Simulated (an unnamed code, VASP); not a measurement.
C: VASP beside the unnamed code

```xyz
48
Lattice="5.0302 0.0000 0.0000 0.0000 7.1138 0.0000 0.0000 0.0000 26.0407" Properties=species:S:1:pos:R:3 pbc="T T T"
C     1.2575    3.5569    8.0000
C     1.2575    0.0000    8.0000
C     3.7726    3.5569    8.0000
C     3.7726    0.0000    8.0000
C     2.5151    4.4461    8.0000
C     2.5151    0.8892    8.0000
C     0.0000    4.4461    8.0000
C     0.0000    0.8892    8.0000
C     2.5151    5.3353    9.2575
C     2.5151    1.7784    9.2575
C     0.0000    5.3353    9.2575
C     0.0000    1.7784    9.2575
C     3.7726    6.2246    9.2575
C     3.7726    2.6677    9.2575
C     1.2575    6.2246    9.2575
C     1.2575    2.6677    9.2575
C     3.7726    0.0000   10.5151
C     3.7726    3.5569   10.5151
C     1.2575    0.0000   10.5151
C     1.2575    3.5569   10.5151
C     0.0000    0.8892   10.5151
C     0.0000    4.4461   10.5151
C     2.5151    0.8892   10.5151
C     2.5151    4.4461   10.5151
C     0.0000    1.7825   11.7660
C     0.0000    5.3394   11.7659
C     2.5151    1.7825   11.7661
C     2.5152    5.3392   11.7664
C     1.2576    2.6636   11.7658
C     1.2576    6.2204   11.7657
C     3.7727    2.6639   11.7669
C     3.7726    6.2207   11.7662
C     1.2577    3.5902   13.0642
C     1.2576    0.0326   13.0619
C     3.7727    3.5893   13.0636
C     3.7726    0.0332   13.0622
C     2.5154    4.4135   13.0640
C     2.5149    0.8565   13.0620
C    -0.0001    4.4132   13.0638
C     0.0002    0.8564   13.0619
C     2.5155    5.4410   14.1283
C     2.5152    1.8815   14.1286
C     0.0001    5.4420   14.1251
C    -0.0002    1.8815   14.1282
C     3.7725    6.1221   14.1293
C     3.7726    2.5631   14.1318
C     1.2579    6.1215   14.1285
C     1.2576    2.5610   14.1243
```

Alike in both runs: task single point; functional PBE; dispersion D3(BJ); k mesh 3 × 2 × 1; occupations gaussian, width 0.05 eV; no spin polarisation.

```csv
,VASP,unnamed code
version,VASP 6.6.1,unnamed code
potentials or method,"VASP PAW PBE potentials, release 64 (C)","scalar-relativistic, plane waves, PAW"
plane-wave cutoff (eV),520,420
valence electrons in the cell,192,192
```

VASP gave:

| Quantity | Value |
| --- | --- |
| gap on the k mesh at the Fermi level (eV) | none |
| rms of the force components (eV/Å) | 1.165 |
| work function, face that differs most (eV) | 5.97 |

Question: Which values does the unnamed code return?

Answer: gap on the k mesh at the Fermi level (eV): none; rms of the force components (eV/Å): 1.168; work function, face that differs most (eV): 5.98.

Atom by atom the forces differ by 0.011 eV/Å (rms over components). A gap of «none» marks a metal or a gap that the smearing closes.

The k mesh is coarse, so the values compare programs but aren't converged.

Time and hardware:

|  | VASP | unnamed code |
| --- | --- | --- |
| wall time | not given | 26 s |
| run on | 1 core | 4 threads |
| processor | Intel Xeon 8259CL | Intel Xeon at 2.7 GHz |
| launch command | `mpirun -np 1 vasp_std > vasp.out` | `dft run input.yaml --threads 4 --pin off --max-ram 10240MiB --backend cpu --events-out ev --progress --plain --runs-dir out` |

Each run was timed once on a host shared with other jobs, which can slow it. A time includes anything else that the run computed. The unnamed code was a development build.
